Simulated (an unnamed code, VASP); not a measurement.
# PIr2 in VASP and in the unnamed code

```
P Ir
1.0
     2.76750    2.76750    0.00000
    -2.76750    2.76750    0.00000
     0.00000    2.76750    2.76750
P Ir
1 2
Direct
  0.00000 0.00000 0.00000
  0.25000 0.75000 0.50000
  0.75000 0.25000 0.50000
```

Alike in both runs: task relaxation of cell and atoms; functional PBEsol; k mesh 12 × 12 × 12; occupations fermi-dirac, width 0.1 eV; no spin polarisation.

|  | VASP | unnamed code |
| --- | --- | --- |
| version | VASP 6.6.1 | unnamed code |
| potentials or method | VASP PAW PBE potentials, release 64 (P, Ir) | PAW with the unnamed code's default frozen-core files, scalar-relativistic |
| plane-wave cutoff (eV) | 500 | 420 |
| valence electrons in the cell | 23 | 39 |

```tsv
	VASP	unnamed code	unnamed code less VASP
relaxed volume (Å³/atom)	14.17	14.12	-0.055
relaxed length of the cell vector where the two differ most in proportion (Å)	3.918	3.912	-0.0050
```

VASP's potentials were made for PBE, not for PBEsol. VASP's potentials hold 23 valence electrons a cell and the unnamed code's 39, so a difference there can come from the potentials and not from the codes.

Spin-orbit coupling is off throughout.

Run times:

|  | VASP | unnamed code |
| --- | --- | --- |
| wall time | not given | 14 s |
| run on | 1 core | 1 thread |
| processor | Intel Xeon 8481C | Arm Neoverse V1 |
| launch command | `mpirun -np 1 vasp_std > vasp.out` | `dft run input.yaml --threads 1 --pin off --max-ram 3072MiB --backend cpu --events-out ev --progress --plain --runs-dir out` |

Each run was timed once on a shared host, so it is rough. The unnamed code's time covers its whole relaxation, of 4 steps. The unnamed code was a development build.
